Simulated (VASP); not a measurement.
Here is a VASP 6.6.1 calculation.

The input INCAR:

```
SYSTEM = Cr
ALGO = Normal
DIPOL = 0.5 0.5 0.500
EDIFF = 1E-6
ENCUT = 400
GGA = PS
GGA_COMPAT = .False.
IDIPOL = 3
ISIF = 2
ISMEAR = -1
LASPH = .True.
LCHARG = .True.
LDIPOL = .True.
LELF = .True.
LREAL = .False.
LVACPOTAV = .True.
LVHAR = .True.
LWAVE = .False.
NBANDS = 51
NELM = 120
NELMDL = -8
PREC = Accurate
SIGMA = 0.03
```

KPOINTS

```
k-points
0
Gamma
  16 16 1
  0 0 0
```

The input POSCAR:

```
Cr
1.0
    2.8144022940      0.0000000000      0.0000000000
    1.4072011470      1.9900829470      0.0000000000
    0.0000000000      0.0000000000     27.9404976810
Cr
7
Direct
    0.0000000000      0.0000000000      0.2863227453
    0.5000000000      0.0000000000      0.3575484968
    0.0000000000      0.0000000000      0.4287742484
    0.5000000000      0.0000000000      0.5000000000
    0.0000000000      0.0000000000      0.5712257516
    0.5000000000      0.0000000000      0.6424515032
    0.0000000000      0.0000000000      0.7136772547
```

Potentials or basis: VASP PAW PBE potentials, release 64 (Cr_pv).

Launch:

```console
$ cat potpaw_PBE.64/Cr_pv/POTCAR > POTCAR
$ mpirun -np 1 vasp_std > vasp.out
```

Task: Estimate the largest force.

Result: 0.496 eV/Å.

Task: What does it give for the band gap on the k mesh?

Result: Zero (bands 42 and 43 overlap by 1.67 eV).

Forces on the atoms (eV/Å):
```
Cr   0.000  0.000  0.496
Cr   0.000  0.000 -0.473
Cr   0.000  0.000 -0.009
Cr   0.000  0.000  0.000
Cr   0.000  0.000  0.009
Cr   0.000  0.000  0.473
Cr   0.000  0.000 -0.496
```

Caveat: the PAW data sets were made with another functional, which shifts forces and pressure a little; the run has no spin polarisation. Spin polarisation is off, so any magnetic state and its effect on volume and gap are missing.

Timing: the PBEsol single point behind this (7 atoms in its input) took 28 min of wall time on one MPI rank of Intel Xeon 8259CL. The host was shared with other jobs, which can slow a run.
